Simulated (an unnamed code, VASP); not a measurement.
**HfTi2Si2 in VASP and in the unnamed code**

The input INCAR:

```
  PREC = Accurate
  ENCUT = 600
  EDIFF = 1E-7
  ISMEAR = 0
  SIGMA = 0.1
  LREAL = F
  LASPH = T
  NELM = 80
  ALGO = Normal
  ISIF = 3
  LWAVE = F
  LCHARG = F
  GGA = PE
  IBRION = 2
  NSW = 90
  EDIFFG = -0.04
```

Contents of KPOINTS:

```
regular mesh
0
Gamma
  4 4 4
```

Contents of POSCAR:

```
HfTi2Si2
1.0
    4.4716843700      0.0000000000      0.0000000000
    0.0000000000      4.4716843700      0.0000000000
    0.0000000000      0.0000000000      4.1222248500
Hf Ti Si
1 2 2
Direct
    0.0000000000      0.0000000000      0.0000000000
    0.0000000000      0.5000000000      0.0000000000
    0.5000000000      0.0000000000      0.0000000000
    0.5000000000      0.5000000000      0.0000000000
    0.0000000000      0.0000000000      0.5000000000
```

Input for the unnamed code:

```yaml
crystal:
  lattice:
    - [4.47168437, 0.0, 0.0]
    - [0.0, 4.47168437, 0.0]
    - [0.0, 0.0, 4.12222485]
  atoms:
    - { symbol: Hf, position: [0.0, 0.0, 0.0] }
    - { symbol: Ti, position: [0.0, 0.5, 0.0] }
    - { symbol: Ti, position: [0.5, 0.0, 0.0] }
    - { symbol: Si, position: [0.5, 0.5, 0.0] }
    - { symbol: Si, position: [0.0, 0.0, 0.5] }
basis:
  ecutwfc: 420
kpoints:
  mp_grid: { grid: [4, 4, 4] }
hamiltonian:
  xc: pbe
scf:
  occupations: { method: gaussian, width: 0.1 }
  lower_state_search: "off"
output:
  forces: true
  stress: true
  eigenvalues: true
relax:
  adjacent_minimum: "off"
  f_tol: 0.04
  max_steps: 70
  cell: { stress_tol: 0.4 }
```

Alike in both runs: task relaxation of cell and atoms; functional PBE; k mesh 4 × 4 × 4; occupations gaussian, width 0.1 eV; no spin polarisation.

|  | VASP | unnamed code |
| --- | --- | --- |
| version | VASP 6.6.1 | unnamed code |
| potentials or method | VASP PAW PBE potentials, release 64 (Hf_pv, Ti_sv, Si) | scalar-relativistic, plane waves, PAW |
| plane-wave cutoff (eV) | 600 | 420 |
| valence electrons in the cell | 42 | 58 |

```csv
,VASP,unnamed code,unnamed code less VASP
"gap on the k mesh at the Fermi level, each at its own relaxed structure (eV)",none,none,-
relaxed volume (Å³/atom),26.36,26.35,-0.009
relaxed length of the cell vector where the two differ most in proportion (Å),5.099,5.098,-0.0010
```

A gap of «none» marks a metal or a gap that the smearing closes. VASP's potentials hold 42 valence electrons a cell and the unnamed code's 58, so a difference there can come from the potentials and not from the codes.

The k mesh is coarse, so the values compare programs but aren't converged. Neither program's run includes spin-orbit coupling. Noted on VASP's run: the volume moved by over 15 %.

Cost of the runs:

|  | VASP | unnamed code |
| --- | --- | --- |
| wall time | not given | 44 s |
| run on | 1 core | 1 thread |
| processor | Intel Xeon 6975P-C (Granite Rapids) | Arm Neoverse V2 |
| launch command | `mpirun -np 1 vasp_std > vasp.out` | `dft run input.yaml --threads 1 --pin off --max-ram 2560MiB --backend cpu --events-out ev --progress --plain --runs-dir out` |

Each time is that of a single run on a shared host, so it is rough. The unnamed code's time covers its whole relaxation, of 10 steps. The unnamed code was a development build. These times show the scale of the cost.
